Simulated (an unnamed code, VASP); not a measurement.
# BaHfO3 in VASP and in the unnamed code

```
Ba Hf O
1.0
     4.17705    0.00000    0.00000
     0.00000    4.17705    0.00000
     0.00000    0.00000    4.17705
Ba Hf O
1 1 3
Direct
  0.50000 0.50000 0.99800
  0.00000 0.00000 0.49799
  0.00000 0.50000 0.49801
  0.50000 0.00000 0.49801
  0.00000 0.00000 0.99800
```

Alike in both runs: task single point; functional PBE; k mesh 6 × 6 × 6; no spin polarisation.

|  | VASP | unnamed code |
| --- | --- | --- |
| version | VASP 6.6.1 | unnamed code |
| potentials or method | VASP PAW PBE potentials, release 64 (Ba_sv, Hf_pv, O) | plane waves, PAW |
| plane-wave cutoff (eV) | 520 | 420 |
| occupations | gaussian, width 0.01 eV | fixed |
| valence electrons in the cell | 38 | 54 |

```csv
,VASP,unnamed code,unnamed code less VASP
gap on the k mesh at the Fermi level (eV),3.58,3.66,+0.089
pressure (GPa),2.8,3.4,+0.54
```

VASP's potentials hold 38 valence electrons a cell and the unnamed code's 54, so a difference there can come from the potentials and not from the codes. The unnamed code's warnings: structure snapped to symmetry.

Neither program's run includes spin-orbit coupling.

Time and hardware:

|  | VASP | unnamed code |
| --- | --- | --- |
| wall time | not given | 2.3 s |
| run on | 1 core | 2 threads |
| processor | Intel Xeon 6975P-C (Granite Rapids) | Arm Neoverse V1 |
| launch command | `mpirun -np 1 vasp_std > vasp.out` | `dft run input.yaml --threads 2 --pin off --max-ram 3686MiB --backend cpu --events-out ev --progress --plain --runs-dir out` |

Each run was timed once on a shared host, so it is rough. A run may also have computed things that aren't shown. The unnamed code was a development build.
